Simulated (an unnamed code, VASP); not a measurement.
# Pd: VASP beside the unnamed code

The input POSCAR:

```
Pd
1.0
   -1.5436681530      1.5436681530      1.5436681530
    1.5436681530     -1.5436681530      1.5436681530
    1.5436681530      1.5436681530     -1.5436681530
Pd
1
Direct
    0.0000000000      0.0000000000      0.0000000000
```

Contents of INCAR.step1:

```
SYSTEM = Pd
ALGO = Normal
EDIFF = 1E-4
ENCUT = 600
GGA = PE
ISMEAR = -1
ISPIN = 2
LASPH = .True.
LCHARG = .False.
LMAXMIX = 4
LREAL = .False.
LWAVE = .True.
MAGMOM = 0.5
NELM = 150
PREC = Accurate
SIGMA = 0.05
```

File INCAR.step2:

```
SYSTEM = Pd
ALGO = Normal
EDIFF = 1E-7
EDIFFG = -0.01
ENCUT = 600
IBRION = 2
ISIF = 3
ISMEAR = -1
ISPIN = 2
ISTART = 1
LASPH = .True.
LCHARG = .False.
LMAXMIX = 4
LMIXTAU = .True.
LORBIT = 11
LREAL = .False.
LWAVE = .False.
MAGMOM = 0.5
METAGGA = R2SCAN
NELM = 150
NSW = 80
PREC = Accurate
SIGMA = 0.05
```

The input KPOINTS:

```
k-points
0
Gamma
  14 14 14
  0 0 0
```

Input for the unnamed code:

```yaml
crystal:
  lattice:
    - [-1.543668153, 1.543668153, 1.543668153]
    - [1.543668153, -1.543668153, 1.543668153]
    - [1.543668153, 1.543668153, -1.543668153]
  atoms:
    - { symbol: Pd, position: [0.0, 0.0, 0.0], spin: 0.5 }
hamiltonian:
  xc: r2scan
  pseudopotentials:
    kind: paw
    paw:
      Pd: "pseudopotentials/Pd.paw"
basis:
  ecutwfc: 500
  fft_grid_basis: typed
kpoints:
  mp_grid: { grid: [14, 14, 14], shift: [0, 0, 0] }
magnetization:
  spin_polarized: true
scf:
  occupations: { method: fermi_dirac, width: 0.05 }
relax:
  max_steps: 60
  f_tol: 0.01
  cell: {}
output:
  write_density: true
  write_potential: true
  elf: true
  volumetric_format: npy
```

Alike in both runs: task relaxation of cell and atoms; functional r2SCAN; k mesh 14 × 14 × 14; occupations fermi-dirac, width 0.05 eV; collinear spin.

|  | VASP | unnamed code |
| --- | --- | --- |
| version | VASP 6.6.1 | unnamed code |
| potentials or method | VASP PAW PBE potentials, release 64 (Pd) | plane waves (500 eV) with PAW, scalar-relativistic |
| plane-wave cutoff (eV) | 600 | 500 |
| valence electrons in the cell | 10 | 18 |

|  | VASP | unnamed code | unnamed code less VASP |
| --- | --- | --- | --- |
| net moment per atom (μB) | 0.00 | 0.00 | 0.000 |
| relaxed volume (Å³/atom) | 15.10 | 15.05 | -0.055 |
| relaxed length of the cell vector where the two differ most in proportion (Å) | 2.697 | 2.694 | -0.0033 |

VASP's potentials were made for PBE, not for r2SCAN. VASP's potentials hold 10 valence electrons a cell and the unnamed code's 18, so a difference there can come from the potentials and not from the codes. The unnamed code's warnings: seeded moment not kept.

How long it took:

|  | VASP | unnamed code |
| --- | --- | --- |
| wall time | not given | 50 s |
| run on | 1 core | 1 thread |
| processor | AMD EPYC 7R13 (Zen 3) | Intel Xeon Platinum 8259CL (Skylake/Cascade Lake) |
| launch command | `mpirun -np 1 vasp_std > vasp.out` | `dft run input.yaml --threads 1 --pin off --max-ram 3584MiB --backend cpu --events-out ev --progress --plain --runs-dir out` |

Each run was timed once on a shared host, so it is rough. The unnamed code's time covers its whole relaxation, of 5 steps. The unnamed code was a development build. These times show the scale of the cost.
